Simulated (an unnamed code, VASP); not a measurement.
**One calculation of CuO, two programs**

INCAR

```
SYSTEM = CuO
PREC = Accurate ; ENCUT = 820
EDIFF = 1E-6 ; ISMEAR = -1
SIGMA = 0.05 ; LREAL = .False.
LASPH = .True. ; NELM = 120
ALGO = Normal ; ISIF = 2
LWAVE = .False. ; LCHARG = .True.
GGA = CA ; LELF = .True.
LVHAR = .True. ; NBANDS = 33
GGA_COMPAT = .False.
```

File KPOINTS:

```
regular mesh
0
Gamma
  10 10 5
  0 0 0
```

POSCAR

```
CuO
1.0
    2.3289136198     -1.7019003246      0.0000000000
    2.3289136198      1.7019003246      0.0000000000
   -0.8547786486      0.0000000000      5.0254794206
Cu O
2 2
Direct
    0.4968000000      0.0032000000      0.5000000000
    0.0032000000      0.4968000000      0.0000000000
    0.4056000000      0.5714000000      0.7537000000
    0.5714000000      0.4056000000      0.2537000000
```

The input input.yaml:

```yaml
crystal:
  lattice:
    - [2.3289136198, -1.7019003246, 0.0]
    - [2.3289136198, 1.7019003246, 0.0]
    - [-0.8547786486, 0.0, 5.0254794206]
  atoms:
    - { symbol: Cu, position: [0.4968, 0.0032, 0.5] }
    - { symbol: Cu, position: [0.0032, 0.4968, 0.0] }
    - { symbol: O, position: [0.4056, 0.5714, 0.7537] }
    - { symbol: O, position: [0.5714, 0.4056, 0.2537] }
hamiltonian:
  xc: lda
  pseudopotentials: { kind: paw }
kpoints:
  mp_grid: { grid: [10, 10, 5] }
scf:
  occupations: { method: fermi_dirac, width: 0.05 }
output:
  forces: true
  stress: true
  eigenvalues: true
```

Alike in both runs: task single point; functional LDA; k mesh 10 × 10 × 5; occupations fermi-dirac, width 0.05 eV; no spin polarisation.

|  | VASP | unnamed code |
| --- | --- | --- |
| version | VASP 6.6.1 | unnamed code |
| potentials or method | VASP PAW LDA potentials, release 64 (Cu_sv_GW, O) | unnamed-code PAW |
| plane-wave cutoff (eV) | 820 | 420 |
| valence electrons in the cell | 50 | 50 |

The unnamed code gave:

- gap on the k mesh at the Fermi level (eV): none
- pressure (GPa): -6.1
- traceless stress, the component that is largest in VASP (GPa): 2.93
- rms of the force components (eV/Å): 0.439

**Question.** Which values does VASP return?

**Answer.** gap on the k mesh at the Fermi level (eV): none; pressure (GPa): -6.3; traceless stress, the component that is largest in VASP (GPa): 2.67; rms of the force components (eV/Å): 0.447.

LDA's correlation is that of Perdew and Zunger in VASP and of Perdew and Wang (1992) in the unnamed code. Atom by atom the forces differ by 0.018 eV/Å (rms over components). A gap of «none» marks a metal or a gap that the smearing closes.

Cost of the runs:

- unnamed code: 6.2 s of wall time on 2 threads of an AMD EPYC 7R13 (Zen 3), started by `dft run input.yaml --threads 2 --pin off --max-ram 5632MiB --backend cpu --events-out ev --progress --plain --runs-dir out`.

Each run was timed once on a shared host, so it is rough. A time includes anything else that the run computed. The unnamed code was a development build. These times show the scale of the cost.
